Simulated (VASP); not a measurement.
# Co (P6_3/mmc) in VASP: single point with revPBE+D3(BJ)

Aim: the single point of Co with revPBE+D3(BJ).

Program: VASP 6.6.1. These are calculated values, not measurements. Logs are shortened: lines on timing, memory, paths and dates and some standing lists are left out, and cuts for length are marked.

## Step 1: The cell of the first run

It takes space group P6_3/mmc (No. 194, hexagonal). Conventional cell: a = 2.460 Å, b = 2.460 Å, c = 3.970 Å, α = 90.00°, β = 90.00°, γ = 120.00°. Co (site symmetry -6m2) has 12 Co at 2.44 to 2.46 Å within 3.2 Å.

## Step 2: Single point, revPBE+D3(BJ), collinear spin, ferromagnetic start

INCAR reads:

```
  PREC = Accurate
  ENCUT = 690
  EDIFF = 1E-6
  ISMEAR = 0
  SIGMA = 0.1
  LREAL = False
  LASPH = True
  NELM = 200
  ALGO = Normal
  ISIF = 2
  LWAVE = False
  LCHARG = False
  ISPIN = 2
  MAGMOM = 1.8 1.8
  LORBIT = 11
  LMAXMIX = 4
  GGA = RE
  IVDW = 12
  NBANDS = 28
  GGA_COMPAT = False
```

KPOINTS reads:

```
regular mesh
0
Gamma
  9 9 4
```

POSCAR reads:

```
Co
1.0
    2.4600000000      0.0000000000      0.0000000000
   -1.2300000000      2.1304225000      0.0000000000
    0.0000000000      0.0000000000      3.9700000000
Co
2
Direct
    0.3333333000      0.6666667000      0.2500000000
    0.6666667000      0.3333333000      0.7500000000
```

Potentials or basis: VASP PAW PBE potentials, release 64 (Co_sv).

The run is started by

```console
$ cat potpaw_PBE.64/Co_sv/POTCAR > POTCAR
$ mpirun -np 1 vasp_std > vasp.out
```

OUTCAR:

```text
PREC = Accurate
   ENCUT = 690
   EDIFF = 1E-6
   ISMEAR = 0
   LREAL = False
   LASPH = True
   NELM = 200
   ISIF = 2
   ISPIN = 2
   LORBIT = 11
   GGA = RE
   IVDW = 12
 IVDW          = 12

 ion  position               nearest neighbor table
   1  0.333  0.667  0.250-   2 2.44   2 2.44   2 2.44   2 2.44   2 2.44   2 2.44
   2  0.667  0.333  0.750-   1 2.44   1 2.44   1 2.44   1 2.44   1 2.44   1 2.44

  LATTYP: Found a hexagonal cell.
 ALAT       =     2.4600000000
 C/A-ratio  =     1.6138211382

  Lattice vectors:

 A1 = (   2.4600000000,   0.0000000000,   0.0000000000)
 A2 = (  -1.2300000000,   2.1304225000,   0.0000000000)
 A3 = (   0.0000000000,   0.0000000000,   3.9700000000)

Analysis of symmetry for initial positions (statically):
=====================================================================
 Subroutine PRICEL returns:
 Original cell was already a primitive cell.

 Routine SETGRP: Setting up the symmetry group for a
 hexagonal supercell.

 Subroutine GETGRP returns: Found 24 space group operations
 (whereof 12 operations were pure point group operations)
 out of a pool of 24 trial point group operations.

The static configuration has the point symmetry D_3d.
 The point group associated with its full space group is D_6h.

Analysis of symmetry for dynamics (positions and initial velocities):
=====================================================================
 Subroutine PRICEL returns:
 Original cell was already a primitive cell.

 Routine SETGRP: Setting up the symmetry group for a
 hexagonal supercell.

 Subroutine GETGRP returns: Found 24 space group operations
 (whereof 12 operations were pure point group operations)
 out of a pool of 24 trial point group operations.

The dynamic configuration has the point symmetry D_3d.
 The point group associated with its full space group is D_6h.

Analysis of structural, dynamic, and magnetic symmetry:
=====================================================================
 Subroutine PRICEL returns:
 Original cell was already a primitive cell.

 Routine SETGRP: Setting up the symmetry group for a
 hexagonal supercell.

 Subroutine GETGRP returns: Found 24 space group operations
 (whereof 12 operations were pure point group operations)
 out of a pool of 24 trial point group operations.

The overall configuration has the point symmetry D_3d.
 The point group associated with its full space group is D_6h.

 Subroutine INISYM returns: Found 24 space group operations
 (whereof 12 operations are pure point group operations),
 and found     1 'primitive' translations

----------------------------------------------------------------------------------------

                                     Primitive cell

  volume of cell :      20.8061

  direct lattice vectors                    reciprocal lattice vectors
     2.460000000  0.000000000  0.000000000     0.406504065  0.234695231  0.000000000
    -1.230000000  2.130422500  0.000000000     0.000000000  0.469390461  0.000000000
     0.000000000  0.000000000  3.970000000     0.000000000  0.000000000  0.251889169

  length of vectors
     2.460000000  2.460000006  3.970000000     0.469390462  0.469390461  0.251889169

  position of ions in fractional coordinates (direct lattice)
     0.333333300  0.666666700  0.250000000
     0.666666700  0.333333300  0.750000000

  ion indices of the primitive-cell ions
   primitive index   ion index
                 1           1
                 2           2

----------------------------------------------------------------------------------------

 KPOINTS: regular mesh

Automatic generation of k-mesh.
 Grid dimensions read from file:
 generate k-points for:    9    9    4

 Generating k-lattice:

  Cartesian coordinates                     Fractional coordinates (reciprocal lattice)
     0.045167118  0.026077248  0.000000000     0.111111111 -0.000000000  0.000000000
     0.000000000  0.052154496  0.000000000     0.000000000  0.111111111  0.000000000
     0.000000000  0.000000000  0.062972292     0.000000000  0.000000000  0.250000000

  Length of vectors
     0.052154496  0.052154496  0.062972292

  Shift w.r.t. Gamma in fractional coordinates (k-lattice)
     0.000000000  0.000000000  0.000000000

 Subroutine IBZKPT returns following result:
 ===========================================

 Found     36 irreducible k-points:

 Following reciprocal coordinates:
            Coordinates               Weight
  0.000000  0.000000  0.000000      1.000000
  0.111111  0.000000  0.000000      6.000000
  0.222222  0.000000  0.000000      6.000000
  0.333333  0.000000  0.000000      6.000000
  0.444444  0.000000  0.000000      6.000000
  0.111111  0.111111  0.000000      6.000000
[... 16 lines left out ...]
  0.333333  0.222222  0.250000     24.000000
  0.333333  0.333333  0.250000      4.000000
 [... further k-points ...]
   k-points           NKPTS =     36   k-points in BZ     NKDIM =     36   number of bands    NBANDS=     28
   number of dos      NEDOS =    301   number of ions     NIONS =      2
   total plane-waves  NPLWV =  20736
   dimension x,y,z NGX =    24 NGY =   24 NGZ =   36
   dimension x,y,z NGXF=    48 NGYF=   48 NGZF=   72
   ions per type =               2
   NGX,Y,Z   is equivalent  to a cutoff of  16.22, 16.22, 15.08 a.u.
   NGXF,Y,Z  is equivalent  to a cutoff of  32.44, 32.44, 30.15 a.u.
 SYSTEM =  unknown system
   PREC   = accura    normal or accurate (medium, high low for compatibility)
   ISTART =      0    job   : 0-new  1-cont  2-samecut
   ICHARG =      2    charge: 1-file 2-atom 10-const
   ISPIN  =      2    spin polarized calculation?
   LNONCOLLINEAR =      F non collinear calculations
   LSORBIT =      F    spin-orbit coupling
   LASPH  =      T    aspherical Exc in radial PAW
   ENCUT  =  690.0 eV  50.71 Ry    7.12 a.u.   5.27  5.27  8.50*2*pi/ulx,y,z
   NELM   =    200;   NELMIN=  2; NELMDL= -5     # of ELM steps
   EDIFF  = 0.1E-05   stopping-criterion for ELM
   LREAL  =      F    real-space projection
   EDIFFG = 0.1E-04   stopping-criterion for IOM
   NSW    =      0    number of steps for IOM
   IBRION =     -1    ionic relax: 0-MD 1-quasi-New 2-CG
   NFREE  =      0    steps in history (QN), initial steepest desc. (CG)
   ISIF   =      2    stress and relaxation
   ISYM   =      2    0-nonsym 1-usesym 2-fastsym
   POTIM  = 0.5000    time-step for ionic-motion
   TEBEG  =    0.0;   TEEND  =   0.0 temperature during run
   PSTRESS=    0.0 pullay stress
   NELECT =      34.0000    total number of electrons
   NUPDOWN=      -1.0000    fix difference up-down
   EMIN   =  10.00;   EMAX   =-10.00  energy-range for DOS
   EFERMI =   0.00;   METHOD = LEGACY
   ISMEAR =     0;   SIGMA  =   0.10  broadening in eV -4-tet -1-fermi 0-gaus
   EFERMI_NEDOS =   21; number of points for ismear=-14 and -15
   IALGO  =     38    algorithm
   IMIX   =      4    mixing-type and parameters
     AMIX     =   0.40;   BMIX     =  1.00
     AMIX_MAG =   1.60;   BMIX_MAG =  1.00
  volume/ion in A,a.u.               =      10.40        70.20
  Fermi-wavevector in a.u.,A,eV,Ry     =   1.928283  3.643926 50.590187  3.718274
  Thomas-Fermi vector in A             =   2.961006
   LORBIT       =     11    0 simple, 1 ext, 2 COOP (PROOUT), +10 PAW based schemes
   GGA     = RE    functional components
   LHFCALC =     F    Hartree Fock is set to
   AEXX    =    0.0000 exact exchange contribution
   IVDW    =    12    specifies the selected vdW correction
   LEPSILON=     F    determine dielectric tensor
   LRPA    =     F    only Hartree local field effects (RPA)
 spin polarized calculation
 Gauss-broadening in eV      SIGMA  =   0.10
  energy-cutoff  :      690.00
  volume of cell :       20.81
 maximum number of plane-waves:       868
 NGX is ok and might be reduce to    24

 number of electron      34.0000010 magnetization       3.0468645

 Free energy of the ion-electron system (eV)
  ---------------------------------------------------
  ext. energy  EPLUGINS =         0.00000000
  ---------------------------------------------------
  free energy    TOTEN  =       -13.36551102 eV

  energy without entropy =      -13.35600688  energy(sigma->0) =      -13.36075895

 E-fermi :  12.8116     XC(G=0): -14.0653

 val. band max:       12.8057048715   @ k =   0.1111   0.1111   0.0000
 cond. band min:      12.8375377448   @ k =   0.4444   0.0000   0.2500
 fundamental gap:      0.0318328733
 Fermi energy:        12.8115856843

 spin component 1

 k-point     1 :       0.0000    0.0000    0.0000
  band No.  band energies     occupation
      1     -83.3840      1.00000
      2     -83.3157      1.00000
      3     -46.7509      1.00000
      4     -46.4236      1.00000
      5     -46.4236      1.00000
      6     -46.3688      1.00000
[... 20 lines left out ...]
     27      39.1474      0.00000
     28      39.1474      0.00000
[... 683 lines left out ...]
 k-point    24 :       0.3333    0.3333    0.2500
  band No.  band energies     occupation
      1     -83.3038      1.00000
      2     -83.3038      1.00000
      3     -46.6367      1.00000
      4     -46.6367      1.00000
      5     -46.6248      1.00000
      6     -46.5435      1.00000
[... 20 lines left out ...]
     27      32.6956      0.00000
     28      43.0515      0.00000

 [... further k-points ...]

 spin component 2

 k-point     1 :       0.0000    0.0000    0.0000
  band No.  band energies     occupation
      1     -81.4105      1.00000
      2     -81.3375      1.00000
      3     -44.8305      1.00000
      4     -44.4913      1.00000
      5     -44.4913      1.00000
      6     -44.4318      1.00000
[... 20 lines left out ...]
     27      39.4272      0.00000
     28      39.4272      0.00000
[... 683 lines left out ...]
 k-point    24 :       0.3333    0.3333    0.2500
  band No.  band energies     occupation
      1     -81.3246      1.00000
      2     -81.3246      1.00000
      3     -44.7182      1.00000
      4     -44.7182      1.00000
      5     -44.7099      1.00000
      6     -44.6215      1.00000
[... 20 lines left out ...]
     27      32.9729      0.00000
     28      43.0187      0.00000

 [... further k-points ...]

------------------------ aborting loop because EDIFF is reached ----------------------------------------

 Edisp (eV)   -1.67305

 E8    (eV) :    -1.1761

  FORCE on cell =-STRESS in cart. coord.  units (eV):
  Direction    XX          YY          ZZ          XY          YZ          ZX
  --------------------------------------------------------------------------------------
  -------------------------------------------------------------------------------------
  Total      -0.29151    -0.29151    -0.12833     0.00000    -0.00000     0.00000
  in kB     -22.44762   -22.44762    -9.88177     0.00000    -0.00000     0.00000
  external pressure =      -18.26 kB  Pullay stress =        0.00 kB

 VOLUME and BASIS-vectors are now :
 -----------------------------------------------------------------------------
  energy-cutoff  :      690.00
  volume of cell :       20.81
      direct lattice vectors                 reciprocal lattice vectors
     2.460000000  0.000000000  0.000000000     0.406504065  0.234695231  0.000000000
    -1.230000000  2.130422500  0.000000000     0.000000000  0.469390461  0.000000000
     0.000000000  0.000000000  3.970000000     0.000000000  0.000000000  0.251889169

 POSITION                                       TOTAL-FORCE (eV/Angst)
 -----------------------------------------------------------------------------------
     -0.00000      1.42028      0.99250         0.000000      0.000000      0.000000
      1.23000      0.71014      2.97750        -0.000000     -0.000000      0.000000
 -----------------------------------------------------------------------------------
    total drift:                               -0.000131      0.000061     -0.000008

  FREE ENERGIE OF THE ION-ELECTRON SYSTEM (eV)
  ---------------------------------------------------
  free  energy   TOTEN  =       -15.0385622738 eV

  energy  without entropy=      -15.0290581362  energy(sigma->0) =      -15.03381021

 total charge

# of ion       s       p       d       tot
------------------------------------------
    1        2.252   6.132   6.707  15.091
    2        2.252   6.132   6.707  15.091
--------------------------------------------------
tot          4.505  12.265  13.413  30.183

 magnetization (x)

# of ion       s       p       d       tot
------------------------------------------
    1       -0.006  -0.016   1.621   1.599
    2       -0.006  -0.016   1.621   1.599
--------------------------------------------------
tot         -0.012  -0.032   3.242   3.199
```

It took 2.1 min on 1 thread of AMD EPYC 7R43 (Zen 3), shared host; peak memory 0.16 GiB.

What came out:

```yaml
Free_energy: -15.0386 eV
Pressure: -1.8 GPa
Net_moment: 3.05 μB per cell
Site_moments: Co +1.60 μB
Valence_electrons_inside_the_program's_atomic_spheres: Co 15.09
Dispersion_energy_per_atom: -0.837 eV
```

Levels at points of the mesh, in eV from the Fermi level:
Spin up:
```csv
k point,band 16,band 17,band 18,band 19,band 20,band 21
"(0.00, 0.00, 0.00)",-1.95,-1.95,-0.76,-0.76,-0.17,6.74
"(0.00, 0.00, 0.50)",-2.73,-1.09,-1.09,-1.09,-1.09,15.47
```
Spin down:
```csv
k point,band 13,band 14,band 15,band 16,band 17,band 18,band 19,band 20
"(0.00, 0.00, 0.00)",-1.07,-0.67,-0.67,-0.28,-0.23,-0.23,1.09,1.09
"(0.00, 0.00, 0.50)",-1.14,-1.14,-1.14,-1.14,0.73,0.73,0.73,0.73
```

Caveat: the k points lie up to 0.40 Å⁻¹ apart; the PAW data sets were made with another functional, which shifts forces and pressure a little.
